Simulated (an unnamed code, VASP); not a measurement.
## Two plane-wave programs on La4O5

```xyz
9
Lattice="3.9525 0.0000 0.0000 -1.9762 3.4229 0.0000 0.0000 0.0000 29.3593" Properties=species:S:1:pos:R:3 pbc="T T T"
O     0.0000    2.2820    6.2568
O     0.0000    0.0000    8.4010
O     1.9762    1.1410   10.5711
O     0.0000    2.2820   12.3705
O     0.0000    0.0000   14.5792
La    1.9762    1.1410    6.8674
La    0.0000    2.2820    9.9105
La    1.9762    1.1410   13.0333
La    0.0000    2.2820   15.9844
```

Alike in both runs: functional PBE; k mesh 12 × 12 × 1; occupations gaussian, width 0.05 eV; no spin polarisation.

The unnamed code relaxed the structure, and its values are those at the end. VASP's run is a single point on that final structure, the one shown.

|  | VASP | unnamed code |
| --- | --- | --- |
| version | VASP 6.6.1 | unnamed code |
| potentials or method | VASP PAW PBE potentials, release 64 (O, La) | scalar-relativistic, plane waves, PAW |
| plane-wave cutoff (eV) | 520 | 420 |
| valence electrons in the cell | 74 | 74 |

VASP gave:

* gap on the k mesh at the Fermi level (eV): none
* rms of the force components (eV/Å): 0.009

Task: Which values does the unnamed code return?

Result: gap on the k mesh at the Fermi level (eV): none; rms of the force components (eV/Å): 0.004.

A gap of «none» marks a metal or a gap that the smearing closes. The unnamed code's warnings: vacuum below fermi, xc potential rough in thin density.

Spin-orbit coupling is off throughout.

Cost of the runs:

- unnamed code: 48 s of wall time on 4 threads of an Intel Xeon Platinum 8488C (Sapphire Rapids), started by `dft run input.yaml --threads 4 --pin off --max-ram 12288MiB --backend cpu --events-out ev --progress --plain --runs-dir out`.

Each run was timed once on a host shared with other jobs, which can slow it. The unnamed code's time covers its whole relaxation, of 3 steps. The unnamed code was a development build. These times show the scale of the cost.
